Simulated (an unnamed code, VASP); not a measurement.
One calculation of Pd, two programs

```xyz
1
Lattice="0.0000 1.9216 1.9216 1.9216 0.0000 1.9216 1.9216 1.9216 0.0000" Properties=species:S:1:pos:R:3 pbc="T T T"
Pd    0.0000    0.0000    0.0000
```

Alike in both runs: functional LDA; k mesh 18 × 18 × 18; occupations fermi-dirac, width 0.15 eV; no spin polarisation.

The unnamed code relaxed the structure, and its values are those at the end. VASP's run is a single point on that final structure, the one shown.

|  | VASP | unnamed code |
| --- | --- | --- |
| version | VASP 6.6.1 | unnamed code |
| potentials or method | VASP PAW LDA potentials, release 64 (Pd), cutoff 520 eV | scalar-relativistic, plane waves, PAW |
| valence electrons in the cell | 10 | 18 |

|  | VASP | unnamed code | unnamed code less VASP |
| --- | --- | --- | --- |
| gap on the k mesh at the Fermi level (eV) | none | none | - |
| pressure (GPa) | 0.3 | 0.0 | -0.33 |

LDA's correlation is that of Perdew and Zunger in VASP and of Perdew and Wang (1992) in the unnamed code. A gap of «none» marks a metal or a gap that the smearing closes. VASP's potentials hold 10 valence electrons a cell and the unnamed code's 18, so a difference there can come from the potentials and not from the codes.

Run times:

- unnamed code: 2.5 s of wall time on 4 threads of an Intel Xeon Platinum 8559C (Emerald Rapids), started by `dft run input.yaml --threads 4 --pin off --max-ram 10240MiB --backend cpu --events-out ev --progress --plain --runs-dir out`.

Each run was timed once on a host shared with other jobs, which can slow it. The unnamed code's time covers its whole relaxation, of 4 steps. The unnamed code was a development build. These times show the scale of the cost.
